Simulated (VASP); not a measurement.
TaAs:

```
CELL_PARAMETERS angstrom
-1.72181 1.72181 5.86794
1.72181 -1.72181 5.86794
1.72181 1.72181 -5.86794
ATOMIC_POSITIONS crystal
Ta 0.49997 0.49997 0.00000
Ta 0.24997 0.74997 0.50000
As 0.08263 0.08263 0.00000
As 0.83263 0.33263 0.50000
```

Base run:

| Quantity | Value |
| --- | --- |
| Program | VASP 6.6.1 |
| Functional | PBEsol |
| Potentials or basis | VASP PAW PBE potentials, release 64 (Ta_pv, As) |
| Cutoff | 520 eV |
| k mesh | 11 × 11 × 11 |
| Occupations | fermi-dirac, width 0.05 eV |
| Spin | no spin polarisation |
| Hubbard terms | Ta d U = 8.0 eV |

Its results: pressure 10.4 GPa; largest force 0.029 eV/Å.

Question: The run is repeated on the same cell with these changes: hubbard terms from Ta d U = 8.0 eV to none. What comes out?

Answer: Pressure -3.2 GPa; largest force 0.024 eV/Å.

Caveats: the PAW data sets were made with another functional, which shifts forces and pressure a little; the cell stands under pressure (at least some runs); U without spin polarisation on a metal has little footing (at least some runs); the U is typed as a test and isn't derived for this compound (at least some runs); the cell stands under tension (at least some runs).

Wall time of the runs with 4 atoms in the input: PBEsol single point, 2.7 min on one MPI rank of Intel Xeon 6975P-C (Granite Rapids); PBEsol+U single point, 4.2 min on one MPI rank of AMD EPYC 9R45 (Zen 5). Launch command: `mpirun -np 1 vasp_std > vasp.out`. The times give a sense of scale, and aren't a controlled comparison. The hosts were shared with other jobs, which can slow a run.
